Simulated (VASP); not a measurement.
# Ca3AsP (Pm-3m) in VASP: single point with LDA

Aim: the single point of Ca3AsP with LDA.

Everything below comes from runs of VASP 6.6.1. Logs are shortened: lines on timing, memory, paths and dates and some standing lists are left out, and cuts for length are marked.

## 1. The cell of the first run

Symmetry: Pm-3m, No. 221, cubic system. Conventional cell: a = 5.334 Å, b = 5.334 Å, c = 5.334 Å, α = 90.00°, β = 90.00°, γ = 90.00°. Ca (site symmetry 4/mmm) has 2 P at 2.67 Å within 3.5 Å. Within 3.5 Å of P (site symmetry m-3m) lie 6 Ca at 2.67 Å. As (site symmetry m-3m) has 12 Ca at 3.77 Å and 8 P at 4.62 Å within 5.0 Å.

## 2. Single point, LDA

INCAR

```
SYSTEM = Ca3AsP
PREC = Accurate
ENCUT = 500
EDIFF = 1E-6
ISMEAR = 0
SIGMA = 0.01
LREAL = .False.
LASPH = .True.
NELM = 120
ALGO = Normal
ISIF = 2
LWAVE = .False.
LCHARG = .False.
NBANDS = 28
GGA_COMPAT = .False.
```

KPOINTS

```
regular mesh
0
Gamma
  3 3 3
  0 0 0
```

POSCAR

```
Ca3AsP
1.0
    5.3338990000      0.0000000000      0.0000000000
    0.0000000000      5.3338990000      0.0000000000
    0.0000000000      0.0000000000      5.3338990000
Ca P As
3 1 1
Direct
    0.0000000000      0.5000000000      0.5000000000
    0.5000000000      0.0000000000      0.5000000000
    0.5000000000      0.5000000000      0.0000000000
    0.5000000000      0.5000000000      0.5000000000
    0.0000000000      0.0000000000      0.0000000000
```

Potentials or basis: VASP PAW LDA potentials, release 64 (Ca_sv, P, As).

Run with:

```sh
$ cat potpaw_LDA.64/Ca_sv/POTCAR potpaw_LDA.64/P/POTCAR potpaw_LDA.64/As/POTCAR > POTCAR
$ mpirun -np 1 vasp_std > vasp.out
```

OUTCAR:

```text
SYSTEM = Ca3AsP
   PREC = Accurate
   ENCUT = 500
   EDIFF = 1E-6
   ISMEAR = 0
   LREAL = .False.
   LASPH = .True.
   NELM = 120
   ISIF = 2

 ion  position               nearest neighbor table
   1  0.000  0.500  0.500-   4 2.67   4 2.67
   2  0.500  0.000  0.500-   4 2.67   4 2.67
   3  0.500  0.500  0.000-   4 2.67   4 2.67
   4  0.500  0.500  0.500-   1 2.67   2 2.67   3 2.67   3 2.67   2 2.67   1 2.67
   5  0.000  0.000  0.000-

  LATTYP: Found a simple cubic cell.
 ALAT       =     5.3338990000

  Lattice vectors:

 A1 = (   5.3338990000,   0.0000000000,   0.0000000000)
 A2 = (   0.0000000000,   5.3338990000,   0.0000000000)
 A3 = (   0.0000000000,   0.0000000000,   5.3338990000)

Analysis of symmetry for initial positions (statically):
=====================================================================
 Subroutine PRICEL returns:
 Original cell was already a primitive cell.

 Routine SETGRP: Setting up the symmetry group for a
 simple cubic supercell.

 Subroutine GETGRP returns: Found 48 space group operations
 (whereof 48 operations were pure point group operations)
 out of a pool of 48 trial point group operations.

The static configuration has the point symmetry O_h .

Analysis of symmetry for dynamics (positions and initial velocities):
=====================================================================
 Subroutine PRICEL returns:
 Original cell was already a primitive cell.

 Routine SETGRP: Setting up the symmetry group for a
 simple cubic supercell.

 Subroutine GETGRP returns: Found 48 space group operations
 (whereof 48 operations were pure point group operations)
 out of a pool of 48 trial point group operations.

The dynamic configuration has the point symmetry O_h .

 Subroutine INISYM returns: Found 48 space group operations
 (whereof 48 operations are pure point group operations),
 and found     1 'primitive' translations

----------------------------------------------------------------------------------------

                                     Primitive cell

  volume of cell :     151.7520

  direct lattice vectors                    reciprocal lattice vectors
     5.333899000  0.000000000  0.000000000     0.187480115  0.000000000  0.000000000
     0.000000000  5.333899000  0.000000000     0.000000000  0.187480115  0.000000000
     0.000000000  0.000000000  5.333899000     0.000000000  0.000000000  0.187480115

  length of vectors
     5.333899000  5.333899000  5.333899000     0.187480115  0.187480115  0.187480115

  position of ions in fractional coordinates (direct lattice)
     0.000000000  0.500000000  0.500000000
     0.500000000  0.000000000  0.500000000
     0.500000000  0.500000000  0.000000000
     0.500000000  0.500000000  0.500000000
     0.000000000  0.000000000  0.000000000

  ion indices of the primitive-cell ions
   primitive index   ion index
                 1           1
                 2           2
                 3           3
                 4           4
                 5           5

----------------------------------------------------------------------------------------

 KPOINTS: regular mesh

Automatic generation of k-mesh.
 Grid dimensions read from file:
 generate k-points for:    3    3    3

 Generating k-lattice:

  Cartesian coordinates                     Fractional coordinates (reciprocal lattice)
     0.062493372  0.000000000  0.000000000     0.333333333  0.000000000  0.000000000
     0.000000000  0.062493372  0.000000000     0.000000000  0.333333333  0.000000000
     0.000000000  0.000000000  0.062493372     0.000000000  0.000000000  0.333333333

  Length of vectors
     0.062493372  0.062493372  0.062493372

  Shift w.r.t. Gamma in fractional coordinates (k-lattice)
     0.000000000  0.000000000  0.000000000

 Subroutine IBZKPT returns following result:
 ===========================================

 Found      4 irreducible k-points:

 Following reciprocal coordinates:
            Coordinates               Weight
  0.000000  0.000000  0.000000      1.000000
  0.333333  0.000000  0.000000      6.000000
  0.333333  0.333333  0.000000     12.000000
  0.333333  0.333333  0.333333      8.000000
   k-points           NKPTS =      4   k-points in BZ     NKDIM =      4   number of bands    NBANDS=     28
   number of dos      NEDOS =    301   number of ions     NIONS =      5
   total plane-waves  NPLWV =  64000
   dimension x,y,z NGX =    40 NGY =   40 NGZ =   40
   dimension x,y,z NGXF=    80 NGYF=   80 NGZF=   80
   ions per type =               3   1   1
   NGX,Y,Z   is equivalent  to a cutoff of  12.47, 12.47, 12.47 a.u.
   NGXF,Y,Z  is equivalent  to a cutoff of  24.93, 24.93, 24.93 a.u.
 SYSTEM =  Ca3AsP
   PREC   = accura    normal or accurate (medium, high low for compatibility)
   ISTART =      0    job   : 0-new  1-cont  2-samecut
   ICHARG =      2    charge: 1-file 2-atom 10-const
   ISPIN  =      1    spin polarized calculation?
   LNONCOLLINEAR =      F non collinear calculations
   LSORBIT =      F    spin-orbit coupling
   LASPH  =      T    aspherical Exc in radial PAW
   ENCUT  =  500.0 eV  36.75 Ry    6.06 a.u.   9.72  9.72  9.72*2*pi/ulx,y,z
   NELM   =    120;   NELMIN=  2; NELMDL= -5     # of ELM steps
   EDIFF  = 0.1E-05   stopping-criterion for ELM
   LREAL  =      F    real-space projection
   EDIFFG = 0.1E-04   stopping-criterion for IOM
   NSW    =      0    number of steps for IOM
   IBRION =     -1    ionic relax: 0-MD 1-quasi-New 2-CG
   NFREE  =      0    steps in history (QN), initial steepest desc. (CG)
   ISIF   =      2    stress and relaxation
   ISYM   =      2    0-nonsym 1-usesym 2-fastsym
   POTIM  = 0.5000    time-step for ionic-motion
   TEBEG  =    0.0;   TEEND  =   0.0 temperature during run
   PSTRESS=    0.0 pullay stress
   NELECT =      40.0000    total number of electrons
   NUPDOWN=      -1.0000    fix difference up-down
   EMIN   =  10.00;   EMAX   =-10.00  energy-range for DOS
   EFERMI =   0.00;   METHOD = LEGACY
   ISMEAR =     0;   SIGMA  =   0.01  broadening in eV -4-tet -1-fermi 0-gaus
   EFERMI_NEDOS =   21; number of points for ismear=-14 and -15
   IALGO  =     38    algorithm
   IMIX   =      4    mixing-type and parameters
     AMIX     =   0.40;   BMIX     =  1.00
     AMIX_MAG =   1.60;   BMIX_MAG =  1.00
  volume/ion in A,a.u.               =      30.35       204.81
  Fermi-wavevector in a.u.,A,eV,Ry     =   1.049663  1.983576 14.990806  1.101793
  Thomas-Fermi vector in A             =   2.184635
   LORBIT       =      0    0 simple, 1 ext, 2 COOP (PROOUT), +10 PAW based schemes
   GGA     = CA    functional components
   LHFCALC =     F    Hartree Fock is set to
   AEXX    =    0.0000 exact exchange contribution
   IVDW    =     0    specifies the selected vdW correction
   LEPSILON=     F    determine dielectric tensor
   LRPA    =     F    only Hartree local field effects (RPA)
 non-spin polarized calculation
 Gauss-broadening in eV      SIGMA  =   0.01
  energy-cutoff  :      500.00
  volume of cell :      151.75
 maximum number of plane-waves:      3887
 NGX is ok and might be reduce to    40

 number of electron      39.9999982 magnetization

 Free energy of the ion-electron system (eV)
  ---------------------------------------------------
  ext. energy  EPLUGINS =         0.00000000
  ---------------------------------------------------
  free energy    TOTEN  =       -22.28725255 eV

  energy without entropy =      -22.28721946  energy(sigma->0) =      -22.28723600

 E-fermi :   2.5129     XC(G=0):  -8.7217

 val. band max:        2.4939582418   @ k =   0.0000   0.0000   0.0000
 cond. band min:       2.5289895988   @ k =   0.0000   0.0000   0.0000
 fundamental gap:      0.0350313570
 Fermi energy:         2.5128600560

 k-point     1 :       0.0000    0.0000    0.0000
  band No.  band energies     occupation
      1     -38.2128      2.00000
      2     -38.1858      2.00000
      3     -38.1858      2.00000
      4     -19.6150      2.00000
      5     -19.6150      2.00000
      6     -19.6150      2.00000
      7     -19.5325      2.00000
      8     -19.5325      2.00000
      9     -19.5325      2.00000
     10     -19.4431      2.00000
     11     -19.4431      2.00000
     12     -19.4431      2.00000
     13      -7.4762      2.00000
     14      -6.5493      2.00000
     15       0.7771      2.00000
     16       0.7771      2.00000
     17       0.7771      2.00000
     18       2.4940      1.99249
     19       2.4940      1.99249
     20       2.4940      1.99249
     21       2.5290      0.02254
     22       3.2691      0.00000
     23       3.2691      0.00000
     24       3.4462      0.00000
     25       3.4462      0.00000
     26       3.4462      0.00000
     27       5.9393      0.00000
     28       5.9395      0.00000

 k-point     2 :       0.3333    0.0000    0.0000
  band No.  band energies     occupation
      1     -38.2071      2.00000
      2     -38.1914      2.00000
      3     -38.1858      2.00000
      4     -19.5942      2.00000
      5     -19.5942      2.00000
      6     -19.5834      2.00000
      7     -19.5399      2.00000
      8     -19.5399      2.00000
      9     -19.5340      2.00000
     10     -19.4900      2.00000
     11     -19.4566      2.00000
     12     -19.4566      2.00000
     13      -7.1954      2.00000
     14      -6.5461      2.00000
     15      -0.1336      2.00000
     16       0.6974      2.00000
     17       0.7900      2.00000
     18       0.7900      2.00000
     19       1.8007      2.00000
     20       1.8007      2.00000
     21       3.6086      0.00000
     22       3.6363      0.00000
     23       3.8507      0.00000
     24       4.6262      0.00000
     25       4.6262      0.00000
     26       4.8615      0.00000
     27       5.6450      0.00000
     28       5.9617      0.00000

 k-point     3 :       0.3333    0.3333    0.0000
  band No.  band energies     occupation
      1     -38.2023      2.00000
      2     -38.1924      2.00000
      3     -38.1894      2.00000
      4     -19.6140      2.00000
      5     -19.5817      2.00000
      6     -19.5714      2.00000
      7     -19.5557      2.00000
      8     -19.5417      2.00000
      9     -19.5324      2.00000
     10     -19.5002      2.00000
     11     -19.4776      2.00000
     12     -19.4276      2.00000
     13      -6.9320      2.00000
     14      -6.5180      2.00000
     15      -0.5327      2.00000
     16      -0.3734      2.00000
     17       0.6806      2.00000
     18       1.0824      2.00000
     19       1.5341      2.00000
     20       1.7083      2.00000
     21       3.9455      0.00000
     22       4.0055      0.00000
     23       4.4109      0.00000
     24       4.4911      0.00000
     25       5.0399      0.00000
     26       5.3901      0.00000
     27       5.7181      0.00000
     28       5.9484      0.00000

 k-point     4 :       0.3333    0.3333    0.3333
  band No.  band energies     occupation
      1     -38.1991      2.00000
      2     -38.1924      2.00000
      3     -38.1924      2.00000
      4     -19.6665      2.00000
      5     -19.5922      2.00000
      6     -19.5922      2.00000
      7     -19.5909      2.00000
      8     -19.5056      2.00000
      9     -19.5056      2.00000
     10     -19.4965      2.00000
     11     -19.4318      2.00000
     12     -19.4318      2.00000
     13      -6.6744      2.00000
     14      -6.4951      2.00000
     15      -0.4797      2.00000
     16      -0.4486      2.00000
     17      -0.4486      2.00000
     18       1.2694      2.00000
     19       1.2694      2.00000
     20       1.2851      2.00000
     21       4.4638      0.00000
     22       4.5673      0.00000
     23       4.5862      0.00000
     24       4.5862      0.00000
     25       5.1914      0.00000
     26       5.1914      0.00000
     27       5.6641      0.00000
     28       5.9605      0.00000

------------------------ aborting loop because EDIFF is reached ----------------------------------------

  FORCE on cell =-STRESS in cart. coord.  units (eV):
  Direction    XX          YY          ZZ          XY          YZ          ZX
  --------------------------------------------------------------------------------------
  -------------------------------------------------------------------------------------
  Total       -2.5629079     -2.5629079     -2.5629079      0.0000000     -0.0000000      0.0000000
  in kB      -27.0588429    -27.0588429    -27.0588429      0.0000000     -0.0000000      0.0000000
  external PRESSURE =     -27.0588429 kB  Pullay stress =       0.0000000 kB

 VOLUME and BASIS-vectors are now :
 -----------------------------------------------------------------------------
  energy-cutoff  :      500.00
  volume of cell :      151.75
      direct lattice vectors                 reciprocal lattice vectors
     5.333899000  0.000000000  0.000000000     0.187480115  0.000000000  0.000000000
     0.000000000  5.333899000  0.000000000     0.000000000  0.187480115  0.000000000
     0.000000000  0.000000000  5.333899000     0.000000000  0.000000000  0.187480115

 POSITION                                       TOTAL-FORCE (eV/Angst)
 -----------------------------------------------------------------------------------
      0.00000      2.66695      2.66695         0.000000      0.000000      0.000000
      2.66695      0.00000      2.66695         0.000000      0.000000      0.000000
      2.66695      2.66695      0.00000         0.000000      0.000000      0.000000
      2.66695      2.66695      2.66695         0.000000      0.000000      0.000000
      0.00000      0.00000      0.00000         0.000000      0.000000      0.000000
 -----------------------------------------------------------------------------------
    total drift:                               -0.000000     -0.000000     -0.000000

  FREE ENERGIE OF THE ION-ELECTRON SYSTEM (eV)
  ---------------------------------------------------
  free  energy   TOTEN  =       -22.2872525521 eV

  energy  without entropy=      -22.2872194559  energy(sigma->0) =      -22.28723600
```

Wall time 19 s (1 thread of Intel Xeon (Emerald Rapids), shared host); peak memory 0.19 GiB.

Results:

```yaml
Free_energy: -22.2873 eV
Pressure: -2.7 GPa
Band_gap_on_the_k_mesh: 0.04 eV
```

Levels at points of the mesh, in eV from the valence-band top:
| k point | band 16 | band 17 | band 18 | band 19 | band 20 | band 21 | band 22 | band 23 | band 24 | band 25 |
| --- | --- | --- | --- | --- | --- | --- | --- | --- | --- | --- |
| (0.00, 0.00, 0.00) | -1.72 | -1.72 | 0.00 | 0.00 | 0.00 | 0.03 | 0.78 | 0.78 | 0.95 | 0.95 |

Caveat: semilocal functionals underestimate gaps, and a narrow one can read as zero.
